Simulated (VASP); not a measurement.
# CdGaSnS4 (a cell with a defect) in VASP: single point with r2SCAN

Aim: the single point of CdGaSnS4 (a cell with a defect) with r2SCAN.

Program: VASP 6.6.1. These are calculated values, not measurements. Logs are shortened: lines on timing, memory, paths and dates and some standing lists are left out, and cuts for length are marked.

**1. The cell of the first run**

The cell holds a defect, 7 atoms: a = 3.945 Å, b = 3.893 Å, c = 12.792 Å, α = 89.75°, β = 91.78°, γ = 120.53°.

**2. Single point, r2SCAN**

Contents of POSCAR:

```
CdGaSnS4
1.0
    3.9447850000     -0.0030780000     -0.0611430000
   -1.9750580000      3.3550320000      0.0082260000
   -0.1987340000     -0.0838670000     12.7904900000
S Ga Sn Cd
4 1 1 1
Direct
    0.9952070000      0.9957160000      0.3379880000
    0.3517770000      0.6983810000      0.1081980000
    0.6503980000      0.3239620000      0.9203220000
    0.3210200000      0.6535560000      0.6029170000
    0.3374700000      0.6341130000      0.2855680000
    0.3220050000      0.6340460000      0.7959020000
    0.0072270000      0.0336920000      0.5289350000
```

Contents of INCAR.step1:

```
  PREC = Accurate
  ENCUT = 520
  ISMEAR = -1
  SIGMA = 0.1
  LREAL = False
  LASPH = True
  NELM = 100
  NELECT = 65.0
  NBANDS = 40
  GGA = PE
  ALGO = Normal
  EDIFF = 1E-4
  LWAVE = True
  LCHARG = False
```

Contents of INCAR.step2:

```
  PREC = Accurate
  ENCUT = 520
  EDIFF = 1E-6
  ISMEAR = -1
  SIGMA = 0.1
  LREAL = False
  LASPH = True
  NELM = 100
  ALGO = Normal
  ISIF = 2
  LWAVE = False
  LCHARG = True
  METAGGA = R2SCAN
  LMIXTAU = True
  LELF = True
  LVHAR = True
  NELECT = 65.0
  NBANDS = 40
  ISTART = 1
```

Contents of KPOINTS:

```
Automatic mesh
0
Gamma
  5 5 2
```

Potentials or basis: VASP PAW PBE potentials, release 64 (S, Ga_d, Sn_d, Cd).

Launch:

```sh
cat potpaw_PBE.64/S/POTCAR potpaw_PBE.64/Ga_d/POTCAR potpaw_PBE.64/Sn_d/POTCAR potpaw_PBE.64/Cd/POTCAR > POTCAR
cp INCAR.step1 INCAR
mpirun -np 1 vasp_std > vasp.out
cp INCAR.step2 INCAR
mpirun -np 1 vasp_std > vasp.out
```

OUTCAR:

```text
PREC = Accurate
   ENCUT = 520
   EDIFF = 1E-6
   ISMEAR = -1
   LREAL = False
   LASPH = True
   NELM = 100
   ISIF = 2
   METAGGA = R2SCAN
   NELECT = 65.0
   ISTART = 1

 ion  position               nearest neighbor table
   1  0.995  0.996  0.338-   5 2.25   5 2.31   7 2.45   5 2.50
   2  0.352  0.698  0.108-   5 2.28
   3  0.650  0.324  0.920-   6 2.67   6 2.79   6 2.83
   4  0.321  0.654  0.603-   7 2.27   6 2.47   7 2.53   7 2.55
   5  0.337  0.634  0.286-   1 2.25   2 2.28   1 2.31   1 2.50
   6  0.322  0.634  0.796-   4 2.47   3 2.67   3 2.79   3 2.83
   7  0.007  0.034  0.529-   4 2.27   1 2.45   4 2.53   4 2.55

  LATTYP: Found a triclinic cell.
 ALAT       =     3.9452600214
 B/A-ratio  =     0.9868094670
 C/A-ratio  =     3.2424501013
 COS(alpha) =     0.0043440776
 COS(beta)  =     0.0310240777
 COS(gamma) =     0.5079510614

  Lattice vectors:

 A1 = (   3.9447850000,  -0.0030780000,  -0.0611430000)
 A2 = (   1.9750580000,  -3.3550320000,  -0.0082260000)
 A3 = (   0.1987340000,   0.0838670000, -12.7904900000)

Analysis of symmetry for initial positions (statically):
=====================================================================
 Subroutine PRICEL returns:
 Original cell was already a primitive cell.

 Routine SETGRP: Setting up the symmetry group for a
 triclinic supercell.

 Subroutine GETGRP returns: Found  1 space group operations
 (whereof  1 operations were pure point group operations)
 out of a pool of  2 trial point group operations.

The static configuration has the point symmetry C_1 .

Analysis of symmetry for dynamics (positions and initial velocities):
=====================================================================
 Subroutine PRICEL returns:
 Original cell was already a primitive cell.

 Routine SETGRP: Setting up the symmetry group for a
 triclinic supercell.

 Subroutine GETGRP returns: Found  1 space group operations
 (whereof  1 operations were pure point group operations)
 out of a pool of  2 trial point group operations.

The dynamic configuration has the point symmetry C_1 .

 Subroutine INISYM returns: Found  1 space group operations
 (whereof  1 operations are pure point group operations),
 and found     1 'primitive' translations

[... 100 lines left out ...]
   LSORBIT =      F    spin-orbit coupling
   LASPH  =      T    aspherical Exc in radial PAW
   ENCUT  =  520.0 eV  38.22 Ry    6.18 a.u.   7.34  7.24 23.79*2*pi/ulx,y,z
   NELM   =    100;   NELMIN=  2; NELMDL=  0     # of ELM steps
   EDIFF  = 0.1E-05   stopping-criterion for ELM
   LREAL  =      F    real-space projection
   EDIFFG = 0.1E-04   stopping-criterion for IOM
   NSW    =      0    number of steps for IOM
   IBRION =     -1    ionic relax: 0-MD 1-quasi-New 2-CG
   NFREE  =      0    steps in history (QN), initial steepest desc. (CG)
   ISIF   =      2    stress and relaxation
   ISYM   =      2    0-nonsym 1-usesym 2-fastsym
   POTIM  = 0.5000    time-step for ionic-motion
   TEBEG  =    0.0;   TEEND  =   0.0 temperature during run
   PSTRESS=    0.0 pullay stress
   NELECT =      65.0000    total number of electrons
   NUPDOWN=      -1.0000    fix difference up-down
   EMIN   =  10.00;   EMAX   =-10.00  energy-range for DOS
   EFERMI =   0.00;   METHOD = LEGACY
   ISMEAR =    -1;   SIGMA  =   0.10  broadening in eV -4-tet -1-fermi 0-gaus
   EFERMI_NEDOS =   21; number of points for ismear=-14 and -15
   IALGO  =     38    algorithm
   IMIX   =      4    mixing-type and parameters
     AMIX     =   0.40;   BMIX     =  1.00
     AMIX_MAG =   1.60;   BMIX_MAG =  1.00
  volume/ion in A,a.u.               =      24.16       163.07
  Fermi-wavevector in a.u.,A,eV,Ry     =   1.190195  2.249142 19.273510  1.416563
  Thomas-Fermi vector in A             =   2.326285
   LORBIT       =      0    0 simple, 1 ext, 2 COOP (PROOUT), +10 PAW based schemes
   METAGGA = R2SCAN    functional components
   LHFCALC =     F    Hartree Fock is set to
   AEXX    =    0.0000 exact exchange contribution
   IVDW    =     0    specifies the selected vdW correction
   LEPSILON=     F    determine dielectric tensor
   LRPA    =     F    only Hartree local field effects (RPA)
 non-spin polarized calculation
  energy-cutoff  :      520.00
  volume of cell :      169.15
 maximum number of plane-waves:      4578
 NGX is ok and might be reduce to    30
   NGX = 15   NGY = 15   NGZ = 47

 number of electron      65.0000009 magnetization

 Free energy of the ion-electron system (eV)
  ---------------------------------------------------
  ext. energy  EPLUGINS =         0.00000000
  ---------------------------------------------------
  free energy    TOTEN  =       -79.79915713 eV

  energy without entropy =      -79.70155763  energy(sigma->0) =      -79.75035738

 E-fermi :   4.9602     XC(G=0): -10.1463

 val. band max:        4.9551123958   @ k =   0.4000   0.2000   0.5000
 cond. band min:       4.9610946149   @ k =   0.2000  -0.0000   0.5000
 fundamental gap:      0.0059822191
 Fermi energy:         4.9602183384

 k-point     1 :       0.0000    0.0000    0.0000
  band No.  band energies     occupation
      1     -18.2925      2.00000
      2     -18.1921      2.00000
      3     -18.1812      2.00000
      4     -18.1375      2.00000
      5     -18.1293      2.00000
      6     -12.4302      2.00000
[... 1021 lines left out ...]
     39       8.9428      0.00000
     40       9.2873      0.00000

 [... further k-points ...]
[... 5 lines left out ...]
  --------------------------------------------------------------------------------------
  -------------------------------------------------------------------------------------
  Total       21.1423223     26.5519798     27.8045593      0.6454081      1.5224098      0.2237975
  in kB      200.2531101    251.4916031    263.3556230      6.1130927     14.4197638      2.1197358
  external PRESSURE =     238.3667787 kB  Pullay stress =       0.0000000 kB

 VOLUME and BASIS-vectors are now :
 -----------------------------------------------------------------------------
  energy-cutoff  :      520.00
  volume of cell :      169.15
      direct lattice vectors                 reciprocal lattice vectors
     3.944785000 -0.003078000 -0.061143000     0.253692033  0.149332704  0.004920947
    -1.975058000  3.355032000  0.008226000     0.000263055  0.298209803  0.001959443
    -0.198734000 -0.083867000 12.790490000     0.001212567  0.000522073  0.078205351

 POSITION                                       TOTAL-FORCE (eV/Angst)
 -----------------------------------------------------------------------------------
      1.89211      3.30925      4.27037         0.430528     -0.606806      0.520569
     -0.01316      2.33293      1.36814         0.016531     -0.218227      2.136955
      1.74294      1.00772     11.73427         0.032241     -0.077788     -0.395838
     -0.14428      2.14115      7.69735         0.247613      2.116436     -2.002644
      0.02208      2.10248      3.63714        -0.397014      0.694865     -3.130706
     -0.14021      2.05950     10.16550        -0.198612     -0.064325      3.679120
     -0.14315      0.06866      6.76517        -0.131287     -1.844155     -0.807457
 -----------------------------------------------------------------------------------
    total drift:                                0.001711      0.005973      0.011644

  FREE ENERGIE OF THE ION-ELECTRON SYSTEM (eV)
  ---------------------------------------------------
  free  energy   TOTEN  =       -79.7991571289 eV

  energy  without entropy=      -79.7015576348  energy(sigma->0) =      -79.75035738
```

Run time: 10 min. Hardware: 1 thread of Intel Xeon Platinum 8375C at 2.90GHz (Ice Lake), shared host; peak memory 0.42 GiB.

What came out:

```
Free energy   : -79.7992 eV
Largest force : 3.685 eV/Å
```

Forces on the atoms (eV/Å):
```
S    0.431 -0.607  0.521
S    0.017 -0.218  2.137
S    0.032 -0.078 -0.396
S    0.248  2.116 -2.003
Ga  -0.397  0.695 -3.131
Sn  -0.199 -0.064  3.679
Cd  -0.131 -1.844 -0.807
```

Levels at points of the mesh, in eV from the Fermi level:
```csv
k point,band 29,band 30,band 31,band 32,band 33,band 34,band 35,band 36
"(0.00, 0.00, 0.00)",-2.24,-1.76,-0.78,-0.35,-0.22,0.19,2.11,2.22
"(0.00, 0.00, 0.50)",-2.24,-1.42,-0.61,-0.36,-0.23,-0.04,2.10,2.24
```

Caveat: the k points lie up to 0.37 Å⁻¹ apart; the cell carries a net charge on a neutralising background, which shifts energy and pressure; the cell is charged against a uniform background, so pressure and absolute levels hang on convention; the PAW data sets were made with another functional, which shifts forces and pressure a little; spin-orbit coupling is left out, which moves the levels of the heavy elements.
